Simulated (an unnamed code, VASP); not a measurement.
**Sc2S in VASP and in the unnamed code**

INCAR

```
ALGO = Normal
EDIFF = 1E-6
ENCUT = 520
GGA = PE
ISIF = 2
ISMEAR = -1
LASPH = T
LCHARG = F
LREAL = F
LWAVE = F
NBANDS = 21
NELM = 60
PREC = Accurate
SIGMA = 0.05
```

File KPOINTS:

```
k-points
0
Gamma
  12 12 12
```

POSCAR

```
Sc2S
1.0
    1.7813853103     -1.0284832884      5.6374756894
    0.0000000000      2.0569665768      5.6374756894
   -1.7813853103     -1.0284832884      5.6374756894
S Sc
1 2
Direct
    0.0000000000      0.0000000000      0.0000000000
    0.2458163790      0.2458163790      0.2458163790
    0.7541836210      0.7541836210      0.7541836210
```

Input for the unnamed code:

```yaml
crystal:
  lattice:
    - [1.7813853103, -1.0284832884, 5.6374756894]
    - [0.0, 2.0569665768, 5.6374756894]
    - [-1.7813853103, -1.0284832884, 5.6374756894]
  atoms:
    - { symbol: S, position: [0.0, 0.0, 0.0] }
    - { symbol: Sc, position: [0.245816379, 0.245816379, 0.245816379] }
    - { symbol: Sc, position: [0.754183621, 0.754183621, 0.754183621] }
kpoints:
  mp_grid: { grid: [12, 12, 12] }
  band_path:
    path:
      - [0.0, 0.0, 0.0]
      - [0.5, 0.5, 0.5]
      - [0.8111445313, 0.1888554687, 0.5]
      - [0.5, -0.1888554687, 0.1888554687]
      - [0.5, 0.0, 0.0]
      - [0.0, 0.0, 0.0]
      - [0.3444277344, -0.3444277344, 0.0]
      - [0.6555722656, 0.0, 0.3444277344]
      - [0.5, 0.0, 0.5]
    npoints: 14
scf:
  occupations: { method: fermi_dirac, width: 0.05 }
hamiltonian:
  xc: pbe
  pseudopotentials: { kind: all_electron, lapw: { basis_error: 0.0005 } }
output:
  forces: true
  stress: true
  eigenvalues: true
  populations: true
  dos: { projected: true, de: 0.2, e_range: [-14, 8] }
```

Alike in both runs: task single point; functional PBE; k mesh 12 × 12 × 12; occupations fermi-dirac, width 0.05 eV; no spin polarisation.

|  | VASP | unnamed code |
| --- | --- | --- |
| version | VASP 6.6.1 | unnamed code |
| potentials or method | VASP PAW PBE potentials, release 64 (S, Sc_sv), cutoff 520 eV | all-electron LAPW, scalar-relativistic |

```csv
,VASP,unnamed code,unnamed code less VASP
pressure (GPa),0.2,0.0,-0.17
rms of the force components (eV/Å),0.017,0.003,-0.0141
```

Atom by atom the forces differ by 0.014 eV/Å (rms over components). The unnamed code ran all-electron here, and VASP with PAW potentials.

Cost of the runs:

|  | VASP | unnamed code |
| --- | --- | --- |
| wall time | not given | 60 s |
| run on | 1 core | 1 thread |
| processor | virtual AMD Turin | Intel Xeon Platinum 8375C (Ice Lake) |
| launch command | `mpirun -np 1 vasp_std > vasp.out` | `dft run input.yaml --threads 1 --pin off --max-ram 3072MiB --backend cpu --events-out ev --progress --plain --runs-dir out` |

Each run was timed once on a shared host, so it is rough. A run may also have computed things that aren't shown. The unnamed code was a development build.
